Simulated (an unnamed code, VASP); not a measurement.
**Two plane-wave programs on LuGaN2**

```
CELL_PARAMETERS angstrom
1.65731 0.95685 5.20123
-1.65731 0.95685 5.20123
0.00000 -1.91369 5.20123
ATOMIC_POSITIONS crystal
Ga 0.00000 0.00000 0.00000
Lu 0.50000 0.50000 0.50000
N 0.25587 0.25587 0.25587
N 0.74413 0.74413 0.74413
```

Alike in both runs: task single point; functional PBE; k mesh 8 × 8 × 8; no spin polarisation.

|  | VASP | unnamed code |
| --- | --- | --- |
| version | VASP 6.6.1 | unnamed code |
| potentials or method | VASP PAW PBE potentials, release 64 (Ga_d, Lu, N) | plane waves, PAW |
| plane-wave cutoff (eV) | 520 | 420 |
| occupations | gaussian, width 0.01 eV | fixed |
| valence electrons in the cell | 48 | 48 |

The unnamed code gave:

- gap on the k mesh at the Fermi level (eV): 1.09
- pressure (GPa): -9.4
- traceless stress, the component that is largest in VASP (GPa): 0.27
- rms of the force components (eV/Å): 0.066

Task: Estimate VASP's values.

Result: gap on the k mesh at the Fermi level (eV): 1.10; pressure (GPa): -8.8; traceless stress, the component that is largest in VASP (GPa): 0.22; rms of the force components (eV/Å): 0.054.

Atom by atom the forces differ by 0.013 eV/Å (rms over components).

Spin-orbit coupling is off throughout.

Time and hardware:

- unnamed code: 2.4 s of wall time on 2 threads of an Arm Neoverse V2, started by `dft run input.yaml --threads 2 --pin off --max-ram 2764MiB --backend cpu --events-out ev --progress --plain --runs-dir out`.

Each time is that of a single run on a shared host, so it is rough. A run may also have computed things that aren't shown. The unnamed code was a development build. These times show the scale of the cost.
